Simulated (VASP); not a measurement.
A run of VASP 6.6.1 is set up as follows.

The input INCAR:

```
  PREC = Accurate
  ENCUT = 600
  EDIFF = 1E-6
  ISMEAR = 0
  SIGMA = 0.2
  LREAL = False
  LASPH = True
  NELM = 120
  ALGO = Normal
  ISIF = 2
  LWAVE = False
  LCHARG = True
  GGA = PE
  LELF = True
  LVHAR = True
  NBANDS = 15
  GGA_COMPAT = False
```

KPOINTS

```
regular mesh
0
Gamma
  7 7 7
```

POSCAR

```
ZrC
1.0
    1.6645501451      0.9610284744      2.7181734832
   -1.6645501451      0.9610284744      2.7181734832
    0.0000000000     -1.9220569487      2.7181734832
Zr C
1 1
Direct
    0.3359215710      0.3359215710      0.3359215710
    0.8359606990      0.8359606990      0.8359606990
```

Potentials or basis: VASP PAW PBE potentials, release 64 (Zr_sv, C).

Command:

```bash
$ cat potpaw_PBE.64/Zr_sv/POTCAR potpaw_PBE.64/C/POTCAR > POTCAR
$ mpirun -np 1 vasp_std > vasp.out
```

(1) Estimate the band gap on the k mesh.

(2) Predict the pressure.

Answers

(1) zero (bands 8 and 9 overlap by 1.28 eV).

(2) 0.3 GPa.

Run time: the PBE single point behind this (2 atoms in its input) took 19 s (wall time) on one MPI rank of Intel Xeon 8481C. The host was shared with other jobs.
